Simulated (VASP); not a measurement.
# NdP3 (Pm-3m) in VASP: single point with PBE

Aim: the single point of NdP3 with PBE.

All numbers are computed with VASP 6.6.1; they aren't measurements. Logs are shortened: lines on timing, memory, paths and dates and some standing lists are left out, and cuts for length are marked.

## 1. The cell of the first run

It takes space group Pm-3m (No. 221, cubic). The conventional cell has a = 4.781 Å, b = 4.781 Å, c = 4.781 Å, α = 90.00°, β = 90.00°, γ = 90.00°. Nd (site symmetry m-3m) has 6 P at 2.39 Å within 3.2 Å. P (site symmetry 4/mmm) has 2 Nd at 2.39 Å within 3.2 Å.

## 2. Single point, PBE

The input, INCAR:

```
PREC     = Accurate       # precision mode
ENCUT    = 520            # plane-wave cutoff, eV
EDIFF    = 1E-6           # SCF threshold, eV
ISMEAR   = 0              # smearing method
SIGMA    = 0.1            # smearing width, eV
LREAL    = F              # projectors in reciprocal space
LASPH    = T              # aspherical terms in the spheres
NELM     = 60             # most SCF steps
ALGO     = Normal         # electronic algorithm
ISIF     = 2              # what is computed and relaxed
LWAVE    = F              # write WAVECAR
LCHARG   = F              # write CHGCAR
GGA      = PE             # functional
NBANDS   = 22             # bands
```

The input, KPOINTS:

```
regular mesh
0
Gamma
  4 4 4
```

The input, POSCAR:

```
NdP3
1.0
    4.7813665200      0.0000000000      0.0000000000
    0.0000000000      4.7813665200      0.0000000000
    0.0000000000      0.0000000000      4.7813665200
Nd P
1 3
Direct
    0.0000000000      0.0000000000      0.0000000000
    0.5000000000      0.0000000000      0.0000000000
    0.0000000000      0.5000000000      0.0000000000
    0.0000000000      0.0000000000      0.5000000000
```

Potentials or basis: VASP PAW PBE potentials, release 64 (Nd, P).

Command:

```sh
$ cat potpaw_PBE.64/Nd/POTCAR potpaw_PBE.64/P/POTCAR > POTCAR
$ mpirun -np 1 vasp_std > vasp.out
```

OUTCAR:

```text
PREC = Accurate
   ENCUT = 520
   EDIFF = 1E-6
   ISMEAR = 0
   LREAL = F
   LASPH = T
   NELM = 60
   ISIF = 2
   GGA = PE

 ion  position               nearest neighbor table
   1  0.000  0.000  0.000-   2 2.39   3 2.39   4 2.39   4 2.39   3 2.39   2 2.39
   2  0.500  0.000  0.000-   1 2.39   1 2.39
   3  0.000  0.500  0.000-   1 2.39   1 2.39
   4  0.000  0.000  0.500-   1 2.39   1 2.39

  LATTYP: Found a simple cubic cell.
 ALAT       =     4.7813665200

  Lattice vectors:

 A1 = (   4.7813665200,   0.0000000000,   0.0000000000)
 A2 = (   0.0000000000,   4.7813665200,   0.0000000000)
 A3 = (   0.0000000000,   0.0000000000,   4.7813665200)

Analysis of symmetry for initial positions (statically):
=====================================================================
 Subroutine PRICEL returns:
 Original cell was already a primitive cell.

 Routine SETGRP: Setting up the symmetry group for a
 simple cubic supercell.

 Subroutine GETGRP returns: Found 48 space group operations
 (whereof 48 operations were pure point group operations)
 out of a pool of 48 trial point group operations.

The static configuration has the point symmetry O_h .

Analysis of symmetry for dynamics (positions and initial velocities):
=====================================================================
 Subroutine PRICEL returns:
 Original cell was already a primitive cell.

 Routine SETGRP: Setting up the symmetry group for a
 simple cubic supercell.

 Subroutine GETGRP returns: Found 48 space group operations
 (whereof 48 operations were pure point group operations)
 out of a pool of 48 trial point group operations.

The dynamic configuration has the point symmetry O_h .

 Subroutine INISYM returns: Found 48 space group operations
 (whereof 48 operations are pure point group operations),
 and found     1 'primitive' translations

----------------------------------------------------------------------------------------

                                     Primitive cell

  volume of cell :     109.3090

  direct lattice vectors                    reciprocal lattice vectors
     4.781366520  0.000000000  0.000000000     0.209145230  0.000000000  0.000000000
     0.000000000  4.781366520  0.000000000     0.000000000  0.209145230  0.000000000
     0.000000000  0.000000000  4.781366520     0.000000000  0.000000000  0.209145230

  length of vectors
     4.781366520  4.781366520  4.781366520     0.209145230  0.209145230  0.209145230

  position of ions in fractional coordinates (direct lattice)
     0.000000000  0.000000000  0.000000000
     0.500000000  0.000000000  0.000000000
     0.000000000  0.500000000  0.000000000
     0.000000000  0.000000000  0.500000000

  ion indices of the primitive-cell ions
   primitive index   ion index
                 1           1
                 2           2
                 3           3
                 4           4

----------------------------------------------------------------------------------------

 KPOINTS: regular mesh

Automatic generation of k-mesh.
 Grid dimensions read from file:
 generate k-points for:    4    4    4

 Generating k-lattice:

  Cartesian coordinates                     Fractional coordinates (reciprocal lattice)
     0.052286307  0.000000000  0.000000000     0.250000000  0.000000000  0.000000000
     0.000000000  0.052286307  0.000000000     0.000000000  0.250000000  0.000000000
     0.000000000  0.000000000  0.052286307     0.000000000  0.000000000  0.250000000

  Length of vectors
     0.052286307  0.052286307  0.052286307

  Shift w.r.t. Gamma in fractional coordinates (k-lattice)
     0.000000000  0.000000000  0.000000000

 Subroutine IBZKPT returns following result:
 ===========================================

 Found     10 irreducible k-points:

 Following reciprocal coordinates:
            Coordinates               Weight
  0.000000  0.000000  0.000000      1.000000
  0.250000  0.000000  0.000000      6.000000
  0.500000  0.000000  0.000000      3.000000
  0.250000  0.250000  0.000000     12.000000
  0.500000  0.250000  0.000000     12.000000
  0.500000  0.500000  0.000000      3.000000
  0.250000  0.250000  0.250000      8.000000
  0.500000  0.250000  0.250000     12.000000
  0.500000  0.500000  0.250000      6.000000
  0.500000  0.500000  0.500000      1.000000
   k-points           NKPTS =     10   k-points in BZ     NKDIM =     10   number of bands    NBANDS=     22
   number of dos      NEDOS =    301   number of ions     NIONS =      4
   total plane-waves  NPLWV =  46656
   dimension x,y,z NGX =    36 NGY =   36 NGZ =   36
   dimension x,y,z NGXF=    72 NGYF=   72 NGZF=   72
   ions per type =               1   3
   NGX,Y,Z   is equivalent  to a cutoff of  12.52, 12.52, 12.52 a.u.
   NGXF,Y,Z  is equivalent  to a cutoff of  25.03, 25.03, 25.03 a.u.
 SYSTEM =  unknown system
   PREC   = accura    normal or accurate (medium, high low for compatibility)
   ISTART =      0    job   : 0-new  1-cont  2-samecut
   ICHARG =      2    charge: 1-file 2-atom 10-const
   ISPIN  =      1    spin polarized calculation?
   LNONCOLLINEAR =      F non collinear calculations
   LSORBIT =      F    spin-orbit coupling
   LASPH  =      T    aspherical Exc in radial PAW
   ENCUT  =  520.0 eV  38.22 Ry    6.18 a.u.   8.89  8.89  8.89*2*pi/ulx,y,z
   NELM   =     60;   NELMIN=  2; NELMDL= -5     # of ELM steps
   EDIFF  = 0.1E-05   stopping-criterion for ELM
   LREAL  =      F    real-space projection
   EDIFFG = 0.1E-04   stopping-criterion for IOM
   NSW    =      0    number of steps for IOM
   IBRION =     -1    ionic relax: 0-MD 1-quasi-New 2-CG
   NFREE  =      0    steps in history (QN), initial steepest desc. (CG)
   ISIF   =      2    stress and relaxation
   ISYM   =      2    0-nonsym 1-usesym 2-fastsym
   POTIM  = 0.5000    time-step for ionic-motion
   TEBEG  =    0.0;   TEEND  =   0.0 temperature during run
   PSTRESS=    0.0 pullay stress
   NELECT =      29.0000    total number of electrons
   NUPDOWN=      -1.0000    fix difference up-down
   EMIN   =  10.00;   EMAX   =-10.00  energy-range for DOS
   EFERMI =   0.00;   METHOD = LEGACY
   ISMEAR =     0;   SIGMA  =   0.10  broadening in eV -4-tet -1-fermi 0-gaus
   EFERMI_NEDOS =   21; number of points for ismear=-14 and -15
   IALGO  =     38    algorithm
   IMIX   =      4    mixing-type and parameters
     AMIX     =   0.40;   BMIX     =  1.00
     AMIX_MAG =   1.60;   BMIX_MAG =  1.00
  volume/ion in A,a.u.               =      27.33       184.41
  Fermi-wavevector in a.u.,A,eV,Ry     =   1.051935  1.987868 15.055754  1.106567
  Thomas-Fermi vector in A             =   2.186998
   LORBIT       =      0    0 simple, 1 ext, 2 COOP (PROOUT), +10 PAW based schemes
   GGA     = PE    functional components
   LHFCALC =     F    Hartree Fock is set to
   AEXX    =    0.0000 exact exchange contribution
   IVDW    =     0    specifies the selected vdW correction
   LEPSILON=     F    determine dielectric tensor
   LRPA    =     F    only Hartree local field effects (RPA)
 non-spin polarized calculation
 Gauss-broadening in eV      SIGMA  =   0.10
  energy-cutoff  :      520.00
  volume of cell :      109.31
 maximum number of plane-waves:      3016
 NGX is ok and might be reduce to    36
   NGX = 17   NGY = 17   NGZ = 17

 number of electron      28.9999997 magnetization

 Free energy of the ion-electron system (eV)
  ---------------------------------------------------
  ext. energy  EPLUGINS =         0.00000000
  ---------------------------------------------------
  free energy    TOTEN  =       -17.32156208 eV

  energy without entropy =      -17.24657707  energy(sigma->0) =      -17.28406958

 E-fermi :   2.3660     XC(G=0):  -8.5831

 val. band max:        2.3637193033   @ k =   0.5000   0.2500   0.0000
 cond. band min:       2.3779865885   @ k =   0.2500   0.2500   0.0000
 fundamental gap:      0.0142672852
 Fermi energy:         2.3659951060

 k-point     1 :       0.0000    0.0000    0.0000
  band No.  band energies     occupation
      1     -33.5095      2.00000
      2     -15.3724      2.00000
      3     -15.3724      2.00000
      4     -15.3724      2.00000
      5      -7.6034      2.00000
      6      -6.6526      2.00000
[... 14 lines left out ...]
     21       4.1782      0.00000
     22       4.1782      0.00000

 k-point     2 :       0.2500    0.0000    0.0000
  band No.  band energies     occupation
      1     -33.5065      2.00000
      2     -15.5395      2.00000
      3     -15.3674      2.00000
      4     -15.3674      2.00000
      5      -7.3612      2.00000
      6      -6.6281      2.00000
[... 14 lines left out ...]
     21       4.2374      0.00000
     22       4.3581      0.00000

 k-point     3 :       0.5000    0.0000    0.0000
  band No.  band energies     occupation
      1     -33.5035      2.00000
      2     -15.6936      2.00000
      3     -15.3624      2.00000
      4     -15.3624      2.00000
      5      -7.2439      2.00000
      6      -6.6031      2.00000
[... 14 lines left out ...]
     21       3.7736      0.00000
     22       4.2983      0.00000

 k-point     4 :       0.2500    0.2500    0.0000
  band No.  band energies     occupation
      1     -33.5035      2.00000
      2     -15.5353      2.00000
      3     -15.5322      2.00000
      4     -15.3625      2.00000
      5      -7.0765      2.00000
      6      -6.1269      2.00000
[... 14 lines left out ...]
     21       4.2908      0.00000
     22       4.4108      0.00000

 k-point     5 :       0.5000    0.2500    0.0000
  band No.  band energies     occupation
      1     -33.5006      2.00000
      2     -15.6873      2.00000
      3     -15.5280      2.00000
      4     -15.3576      2.00000
      5      -6.9693      2.00000
      6      -5.9890      2.00000
[... 67 lines left out ...]
 k-point     8 :       0.5000    0.2500    0.2500
  band No.  band energies     occupation
      1     -33.4976      2.00000
      2     -15.6811      2.00000
      3     -15.5240      2.00000
      4     -15.5209      2.00000
      5      -6.2290      2.00000
      6      -5.8319      2.00000
[... 14 lines left out ...]
     21       4.1490      0.00000
     22       4.2952      0.00000

 k-point     9 :       0.5000    0.5000    0.2500
  band No.  band energies     occupation
      1     -33.4946      2.00000
      2     -15.6748      2.00000
      3     -15.6748      2.00000
      4     -15.5168      2.00000
      5      -6.0041      2.00000
      6      -4.8163      2.00000
[... 14 lines left out ...]
     21       4.2365      0.00000
     22       4.2365      0.00000

 k-point    10 :       0.5000    0.5000    0.5000
  band No.  band energies     occupation
      1     -33.4917      2.00000
      2     -15.6687      2.00000
      3     -15.6687      2.00000
      4     -15.6687      2.00000
      5      -4.7726      2.00000
      6      -4.7726      2.00000
[... 14 lines left out ...]
     21       4.7687      0.00000
     22       4.7687      0.00000

------------------------ aborting loop because EDIFF is reached ----------------------------------------

  FORCE on cell =-STRESS in cart. coord.  units (eV):
  Direction    XX          YY          ZZ          XY          YZ          ZX
  --------------------------------------------------------------------------------------
  -------------------------------------------------------------------------------------
  Total        8.8376679      8.8376679      8.8376679      0.0000000      0.0000000      0.0000000
  in kB      129.5364980    129.5364980    129.5364980      0.0000000      0.0000000      0.0000000
  external PRESSURE =     129.5364980 kB  Pullay stress =       0.0000000 kB

 VOLUME and BASIS-vectors are now :
 -----------------------------------------------------------------------------
  energy-cutoff  :      520.00
  volume of cell :      109.31
      direct lattice vectors                 reciprocal lattice vectors
     4.781366520  0.000000000  0.000000000     0.209145230  0.000000000  0.000000000
     0.000000000  4.781366520  0.000000000     0.000000000  0.209145230  0.000000000
     0.000000000  0.000000000  4.781366520     0.000000000  0.000000000  0.209145230

 POSITION                                       TOTAL-FORCE (eV/Angst)
 -----------------------------------------------------------------------------------
      0.00000      0.00000      0.00000         0.000000      0.000000      0.000000
      2.39068      0.00000      0.00000         0.000000      0.000000      0.000000
      0.00000      2.39068      0.00000         0.000000      0.000000      0.000000
      0.00000      0.00000      2.39068         0.000000      0.000000      0.000000
 -----------------------------------------------------------------------------------
    total drift:                                0.000000     -0.000000     -0.000000

  FREE ENERGIE OF THE ION-ELECTRON SYSTEM (eV)
  ---------------------------------------------------
  free  energy   TOTEN  =       -17.3215620755 eV

  energy  without entropy=      -17.2465770749  energy(sigma->0) =      -17.28406958
```

Run time: 24 s. Hardware: 1 thread of Intel Xeon Platinum 8488C (Sapphire Rapids), shared host; peak memory 0.21 GiB.

What came out:

* Free energy: -17.3216 eV
* Pressure: 13.0 GPa

Caveat: spin-orbit coupling is left out, which moves the levels of the heavy elements; without U or exact exchange the f levels are misplaced, which can close gaps and shift moments and volumes. Spin polarisation is off, so any magnetic state and its effect on volume and gap are missing.
